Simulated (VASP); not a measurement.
A run of VASP 6.6.1 is set up as follows.

The input INCAR:

```
SYSTEM = Si5P3
PREC     = Accurate       ! precision mode
ENCUT    = 500            ! plane-wave cutoff, eV
EDIFF    = 1E-6           ! SCF threshold, eV
ISMEAR   = 0              ! smearing method
SIGMA    = 0.1            ! smearing width, eV
LREAL    = .FALSE.        ! projectors in reciprocal space
LASPH    = .TRUE.         ! aspherical terms in the spheres
NELM     = 120            ! most SCF steps
ALGO     = Normal         ! electronic algorithm
ISIF     = 2              ! what is computed and relaxed
LWAVE    = .FALSE.        ! write WAVECAR
LCHARG   = .TRUE.         ! write CHGCAR
GGA      = PE             ! functional
LELF     = .TRUE.         ! ELF
LVHAR    = .TRUE.       
NBANDS   = 28             ! bands
GGA_COMPAT= .FALSE.
```

KPOINTS

```
regular mesh
0
G
  4 4 4
  0 0 0
```

Contents of POSCAR:

```
Si5P3
1.0
    5.0056219235      0.0000000000      0.0000000000
    0.0000000000      5.0056219235      0.0000000000
    0.0000000000      0.0000000000      5.0056219235
Si P
5 3
Direct
    0.5000000000      0.0000000000      0.0000000000
    0.0000000000      0.5000000000      0.0000000000
    0.0000000000      0.0000000000      0.5000000000
    0.0000000000      0.0000000000      0.0000000000
    0.5000000000      0.5000000000      0.5000000000
    0.0000000000      0.5000000000      0.5000000000
    0.5000000000      0.0000000000      0.5000000000
    0.5000000000      0.5000000000      0.0000000000
```

Potentials or basis: VASP PAW PBE potentials, release 64 (Si, P).

The run is started by

```bash
$ cat potpaw_PBE.64/Si/POTCAR potpaw_PBE.64/P/POTCAR > POTCAR
$ mpirun -np 1 vasp_std > vasp.out
```

Problem. Estimate the pressure.

Solution. -0.9 GPa.

Problem. Predict the band gap on the k mesh.

Solution. Zero (an odd number of electrons rules out a gap without spin polarisation).

Caveat: an odd number of electrons without spin polarisation forces a metal; a magnetic or distorted state may lie lower.

Run time: the PBE single point behind this (8 atoms in its input) took 24 s of wall time on one MPI rank of Intel Xeon 8481C. The host was shared with other jobs, which can slow a run.
